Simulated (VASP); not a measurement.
# Ti2BiO3 (P-3m1) in VASP: notebook

The runs below take Ti2BiO3 through single point, with PBE.

All numbers are computed with VASP 6.6.1; they aren't measurements. Logs are shortened: lines on timing, memory, paths and dates and some standing lists are left out, and cuts for length are marked.

**1. The cell of the first run**

Symmetry: P-3m1, No. 164, trigonal system. Conventional cell: a = 3.114 Å, b = 3.114 Å, c = 12.141 Å, α = 90.00°, β = 90.00°, γ = 120.00°. Within 2.6 Å of Ti (site symmetry 3m) lie 6 O at 1.99 to 2.20 Å. Within 4.1 Å of Bi (site symmetry -3m) lie 6 Bi at 3.11 Å. O (site symmetry -3m) has 6 Ti at 2.20 Å and 6 O at 2.77 Å within 2.9 Å. Within 2.6 Å of O (site symmetry 3m) lie 3 Ti at 1.99 Å.

The cell was generated, and may not be a known phase.

**2. Single point, PBE**

INCAR reads:

```
SYSTEM = Ti2BiO3
  PREC = Accurate
  ENCUT = 520
  EDIFF = 1E-6
  ISMEAR = 0
  SIGMA = 0.1
  LREAL = .FALSE.
  LASPH = .TRUE.
  NELM = 100
  ALGO = Normal
  ISIF = 2
  LWAVE = .FALSE.
  LCHARG = .FALSE.
  GGA = PE
  NBANDS = 38
```

KPOINTS reads:

```
Automatic mesh
0
G
  12 12 4
  0 0 0
```

POSCAR reads:

```
Ti2BiO3
1.0
    3.1144225854      0.0000000000      0.0000000000
   -1.5572112927      2.6971690771      0.0000000000
    0.0000000000      0.0000000000     12.1412346021
Ti Bi O
2 1 3
Direct
    0.6666666667      0.3333333333      0.1038848308
    0.3333333333      0.6666666667      0.8961151692
    0.0000000000      0.0000000000      0.5000000000
    0.0000000000      0.0000000000      0.0000000000
    0.6666666667      0.3333333333      0.8268068080
    0.3333333333      0.6666666667      0.1731931920
```

Potentials or basis: VASP PAW PBE potentials, release 64 (Ti_sv, Bi_d, O).

Run with:

```
cat potpaw_PBE.64/Ti_sv/POTCAR potpaw_PBE.64/Bi_d/POTCAR potpaw_PBE.64/O/POTCAR > POTCAR
mpirun -np 1 vasp_std > vasp.out
```

OUTCAR:

```text
SYSTEM = Ti2BiO3
   PREC = Accurate
   ENCUT = 520
   EDIFF = 1E-6
   ISMEAR = 0
   LREAL = .FALSE.
   LASPH = .TRUE.
   NELM = 100
   ISIF = 2
   GGA = PE

 ion  position               nearest neighbor table
   1  0.667  0.333  0.104-   6 1.99   6 1.99   6 1.99   4 2.20   4 2.20   4 2.20
   2  0.333  0.667  0.896-   5 1.99   5 1.99   5 1.99   4 2.20   4 2.20   4 2.20
   3  0.000  0.000  0.500-
   4  0.000  0.000  0.000-   1 2.20   2 2.20   1 2.20   2 2.20   1 2.20   2 2.20
   5  0.667  0.333  0.827-   2 1.99   2 1.99   2 1.99
   6  0.333  0.667  0.173-   1 1.99   1 1.99   1 1.99

  LATTYP: Found a hexagonal cell.
 ALAT       =     3.1144225854
 C/A-ratio  =     3.8983902374

  Lattice vectors:

 A1 = (   3.1144225854,   0.0000000000,   0.0000000000)
 A2 = (  -1.5572112927,   2.6971690771,   0.0000000000)
 A3 = (   0.0000000000,   0.0000000000,  12.1412346021)

Analysis of symmetry for initial positions (statically):
=====================================================================
 Subroutine PRICEL returns:
 Original cell was already a primitive cell.

 Routine SETGRP: Setting up the symmetry group for a
 hexagonal supercell.

 Subroutine GETGRP returns: Found 12 space group operations
 (whereof 12 operations were pure point group operations)
 out of a pool of 24 trial point group operations.

The static configuration has the point symmetry D_3d.

Analysis of symmetry for dynamics (positions and initial velocities):
=====================================================================
 Subroutine PRICEL returns:
 Original cell was already a primitive cell.

 Routine SETGRP: Setting up the symmetry group for a
 hexagonal supercell.

 Subroutine GETGRP returns: Found 12 space group operations
 (whereof 12 operations were pure point group operations)
 out of a pool of 24 trial point group operations.

The dynamic configuration has the point symmetry D_3d.

 Subroutine INISYM returns: Found 12 space group operations
 (whereof 12 operations are pure point group operations),
 and found     1 'primitive' translations

----------------------------------------------------------------------------------------

                                     Primitive cell

  volume of cell :     101.9879

  direct lattice vectors                    reciprocal lattice vectors
     3.114422585  0.000000000  0.000000000     0.321086806  0.185379554  0.000000000
    -1.557211293  2.697169077  0.000000000     0.000000000  0.370759108  0.000000000
     0.000000000  0.000000000 12.141234602     0.000000000  0.000000000  0.082363947
[... 97 lines left out ...]
   NFREE  =      0    steps in history (QN), initial steepest desc. (CG)
   ISIF   =      2    stress and relaxation
   ISYM   =      2    0-nonsym 1-usesym 2-fastsym
   POTIM  = 0.5000    time-step for ionic-motion
   TEBEG  =    0.0;   TEEND  =   0.0 temperature during run
   PSTRESS=    0.0 pullay stress
   NELECT =      57.0000    total number of electrons
   NUPDOWN=      -1.0000    fix difference up-down
   EMIN   =  10.00;   EMAX   =-10.00  energy-range for DOS
   EFERMI =   0.00;   METHOD = LEGACY
   ISMEAR =     0;   SIGMA  =   0.10  broadening in eV -4-tet -1-fermi 0-gaus
   EFERMI_NEDOS =   21; number of points for ismear=-14 and -15
   IALGO  =     38    algorithm
   IMIX   =      4    mixing-type and parameters
     AMIX     =   0.40;   BMIX     =  1.00
     AMIX_MAG =   1.60;   BMIX_MAG =  1.00
  volume/ion in A,a.u.               =      17.00       114.71
  Fermi-wavevector in a.u.,A,eV,Ry     =   1.348498  2.548291 24.741466  1.818446
  Thomas-Fermi vector in A             =   2.476162
   LORBIT       =      0    0 simple, 1 ext, 2 COOP (PROOUT), +10 PAW based schemes
   GGA     = PE    functional components
   LHFCALC =     F    Hartree Fock is set to
   AEXX    =    0.0000 exact exchange contribution
   IVDW    =     0    specifies the selected vdW correction
   LEPSILON=     F    determine dielectric tensor
   LRPA    =     F    only Hartree local field effects (RPA)
 non-spin polarized calculation
 Gauss-broadening in eV      SIGMA  =   0.10
  energy-cutoff  :      520.00
  volume of cell :      101.99
 maximum number of plane-waves:      2766
   NGX = 11   NGY = 11   NGZ = 45

 number of electron      56.9999986 magnetization

 Free energy of the ion-electron system (eV)
  ---------------------------------------------------
  ext. energy  EPLUGINS =         0.00000000
  ---------------------------------------------------
  free energy    TOTEN  =       -47.29428296 eV

  energy without entropy =      -47.27844962  energy(sigma->0) =      -47.28636629

 E-fermi :   6.0053     XC(G=0):  -9.7741

 val. band max:        6.0048962024   @ k =   0.0833   0.0833   0.0000
 cond. band min:       6.0239245897   @ k =   0.0000   0.0833   0.2500
 fundamental gap:      0.0190283873
 Fermi energy:         6.0052849448

 k-point     1 :       0.0000    0.0000    0.0000
  band No.  band energies     occupation
      1     -52.3771      2.00000
      2     -52.3449      2.00000
      3     -28.7481      2.00000
      4     -28.5101      2.00000
      5     -28.5027      2.00000
      6     -28.5027      2.00000
[... 973 lines left out ...]
     37       9.3860      0.00000
     38       9.9291      0.00000

 [... further k-points ...]

------------------------ aborting loop because EDIFF is reached ----------------------------------------

  FORCE on cell =-STRESS in cart. coord.  units (eV):
  Direction    XX          YY          ZZ          XY          YZ          ZX
  --------------------------------------------------------------------------------------
  -------------------------------------------------------------------------------------
  Total        0.2348962      0.2348962      0.0941468      0.0000000      0.0000000      0.0000000
  in kB        3.6900996      3.6900996      1.4789985      0.0000000      0.0000000      0.0000000
  external PRESSURE =       2.9530659 kB  Pullay stress =       0.0000000 kB

 VOLUME and BASIS-vectors are now :
 -----------------------------------------------------------------------------
  energy-cutoff  :      520.00
  volume of cell :      101.99
      direct lattice vectors                 reciprocal lattice vectors
     3.114422585  0.000000000  0.000000000     0.321086806  0.185379554  0.000000000
    -1.557211293  2.697169077  0.000000000     0.000000000  0.370759108  0.000000000
     0.000000000  0.000000000 12.141234602     0.000000000  0.000000000  0.082363947

 POSITION                                       TOTAL-FORCE (eV/Angst)
 -----------------------------------------------------------------------------------
      1.55721      0.89906      1.26129        -0.000000     -0.000000     -0.018506
     -0.00000      1.79811     10.87994         0.000000      0.000000      0.018506
      0.00000      0.00000      6.07062        -0.000000      0.000000     -0.000000
      0.00000      0.00000      0.00000        -0.000000      0.000000     -0.000000
      1.55721      0.89906     10.03846         0.000000      0.000000     -0.050330
     -0.00000      1.79811      2.10278        -0.000000      0.000000      0.050330
 -----------------------------------------------------------------------------------
    total drift:                                0.000000      0.000000     -0.000000

  FREE ENERGIE OF THE ION-ELECTRON SYSTEM (eV)
  ---------------------------------------------------
  free  energy   TOTEN  =       -47.2942829606 eV

  energy  without entropy=      -47.2784496242  energy(sigma->0) =      -47.28636629
```

OSZICAR:

```text
N       E                     dE             d eps       ncg     rms          rms(c)
DAV:   1     0.795709077113E+03    0.79571E+03   -0.28588E+04  5252   0.175E+03
DAV:   2     0.746414708588E+02   -0.72107E+03   -0.69132E+03  5446   0.537E+02
DAV:   3    -0.483810731105E+02   -0.12302E+03   -0.12008E+03  7346   0.207E+02
DAV:   4    -0.578354162944E+02   -0.94543E+01   -0.93901E+01  7924   0.562E+01
DAV:   5    -0.584923772103E+02   -0.65696E+00   -0.65628E+00  8110   0.105E+01    0.247E+01
DAV:   6    -0.492109800883E+02    0.92814E+01   -0.77549E+01  7604   0.573E+01    0.123E+01
DAV:   7    -0.487229551934E+02    0.48802E+00   -0.27705E+01  7194   0.287E+01    0.100E+01
DAV:   8    -0.474213729541E+02    0.13016E+01   -0.10237E+01  6660   0.866E+00    0.518E+00
DAV:   9    -0.474242185673E+02   -0.28456E-02   -0.18072E+00  7754   0.904E+00    0.314E+00
DAV:  10    -0.473115162921E+02    0.11270E+00   -0.34325E-01  7730   0.366E+00    0.141E+00
DAV:  11    -0.472947356331E+02    0.16781E-01   -0.14553E-01  7224   0.278E+00    0.446E-01
DAV:  12    -0.472941664344E+02    0.56920E-03   -0.16236E-02  7134   0.796E-01    0.673E-02
DAV:  13    -0.472941979302E+02   -0.31496E-04   -0.10464E-03  6598   0.222E-01    0.416E-02
DAV:  14    -0.472942723622E+02   -0.74432E-04   -0.17273E-04  7236   0.831E-02    0.276E-02
DAV:  15    -0.472942806902E+02   -0.83280E-05   -0.35824E-05  7060   0.394E-02    0.524E-03
DAV:  16    -0.472942825846E+02   -0.18944E-05   -0.45394E-06  5868   0.117E-02    0.279E-03
DAV:  17    -0.472942829606E+02   -0.37598E-06   -0.12274E-06  4348   0.774E-03
   1 F= -.47294283E+02 E0= -.47286366E+02  d E =-.158333E-01
```

stdout:

```text
POSCAR found type information on POSCAR TiBiO
 POSCAR found :  3 types and       6 ions
 scaLAPACK will be used
 LDA part: xc-table for (Slater+PW92), standard interpolation
 POSCAR, INCAR and KPOINTS ok, starting setup
 FFT: planning ... GRIDC
 FFT: planning ... GRID_SOFT
 FFT: planning ... GRID
 WAVECAR not read
 entering main loop
```

Wall time 7.1 min (1 thread of Intel Xeon 8259CL, shared host); peak memory 0.38 GiB.

Results:

- Free energy: -47.2943 eV
- Pressure: 0.3 GPa
- Largest force: 0.050 eV/Å
- Band gap on the k mesh: zero (an odd number of electrons rules out a gap without spin polarisation)

Forces on the atoms (eV/Å):
```
Ti   0.000  0.000 -0.019
Ti   0.000  0.000  0.019
Bi   0.000  0.000  0.000
O    0.000  0.000  0.000
O    0.000  0.000 -0.050
O    0.000  0.000  0.050
```

Stress tensor (GPa, compression positive):
```
0.37 0.00 0.00
0.00 0.37 0.00
0.00 0.00 0.15
```

Levels at points of the mesh, in eV from the Fermi level:
```tsv
k point	band 25	band 26	band 27	band 28	band 29	band 30	band 31	band 32	band 33	band 34
(0.00, 0.00, 0.00)	-4.18	-4.18	-3.16	-0.25	-0.25	0.11	0.74	0.74	1.85	2.87
(0.50, 0.00, 0.00)	-4.79	-4.77	-4.18	-0.31	0.49	0.78	0.99	1.16	1.20	1.36
(0.00, 0.00, 0.50)	-4.18	-4.18	-3.26	-0.25	-0.25	0.11	0.74	0.74	1.83	2.87
(0.50, 0.00, 0.50)	-4.79	-4.75	-4.19	-0.33	0.58	0.73	0.99	1.14	1.21	1.36
```

Caveat: spin-orbit coupling is left out, which moves the levels of the heavy elements; an odd number of electrons without spin polarisation forces a metal; a magnetic or distorted state may lie lower; semilocal functionals often make such compounds metallic where correlation or magnetic order opens a gap, which also shifts bond lengths.

[end of part 1 of 2]
